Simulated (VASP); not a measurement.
Input of a VASP 6.6.1 run:

INCAR

```
SYSTEM = Ni
PREC = Accurate
ENCUT = 520
EDIFF = 1E-7
ISMEAR = -1
SIGMA = 0.1
LREAL = .False.
LASPH = .True.
NELM = 80
ALGO = Normal
ISIF = 2
LWAVE = .False.
LCHARG = .False.
GGA = PE
NBANDS = 11
```

The input KPOINTS:

```
regular mesh
0
Gamma
  21 21 21
  0 0 0
```

The input POSCAR:

```
Ni
1.0
   -1.3977621757      1.3977621757      1.3977621757
    1.3977621757     -1.3977621757      1.3977621757
    1.3977621757      1.3977621757     -1.3977621757
Ni
1
Direct
    0.0000000000      0.0000000000      0.0000000000
```

Potentials or basis: VASP PAW PBE potentials, release 64 (Ni).

Launch:

```bash
$ cat potpaw_PBE.64/Ni/POTCAR > POTCAR
$ mpirun -np 1 vasp_std > vasp.out
```

(1) Predict the band gap on the k mesh.

(2) Predict the pressure.

Answers

(1) zero (band 5 reaches 9.49 eV, above the bottom of band 6 at 8.50 eV).

(2) 0.0 GPa.

Caveat: the run has no spin polarisation.

Time and hardware: the PBE single point behind this took 16 s of wall time on one MPI rank of Intel Xeon 6975P-C (Granite Rapids). The host was shared, so the time is rough.
